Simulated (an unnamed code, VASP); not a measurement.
# InP: VASP beside the unnamed code

```
In P
1.0
     0.07139    3.00132    2.92556
     2.99503    0.01384    2.98312
     2.97607    3.03991    0.03280
In P
1 1
Direct
  0.00000 0.00000 0.00000
  0.25000 0.25000 0.25000
```

Alike in both runs: task single point; functional PBE; k mesh 1 × 1 × 1; no spin polarisation; Hubbard terms In d U = 6.1 eV.

```csv
,VASP,unnamed code
version,VASP 6.6.1,unnamed code
potentials or method,"VASP PAW PBE potentials, release 64 (In_d, P), cutoff 500 eV","scalar-relativistic, plane waves, PAW"
occupations,"methfessel-paxton of order 1, width 0.27 eV","cold, width 0.27 eV"
valence electrons in the cell,18,18
```

```csv
,VASP,unnamed code,unnamed code less VASP
rms of the force components (eV/Å),0.305,0.444,+0.1384
```

The programs project onto different local orbitals, so the same U acts differently, and such runs can settle in different states. Atom by atom the forces differ by 0.139 eV/Å (rms over components).

The k mesh is coarse, so the values compare programs but aren't converged.

Time and hardware:

|  | VASP | unnamed code |
| --- | --- | --- |
| wall time | not given | 3.1 s |
| run on | 1 core | 1 thread |
| processor | Intel Xeon 8259CL | not recorded |
| launch command | `mpirun -np 1 vasp_gam > vasp.out` | `dft run input.yaml --threads 1 --pin off --max-ram 1331MiB --backend cpu --events-out ev --progress --plain --runs-dir out` |

Each run was timed once on a host shared with other jobs, which can slow it. A time includes anything else that the run computed. The unnamed code was a development build. These times show the scale of the cost.
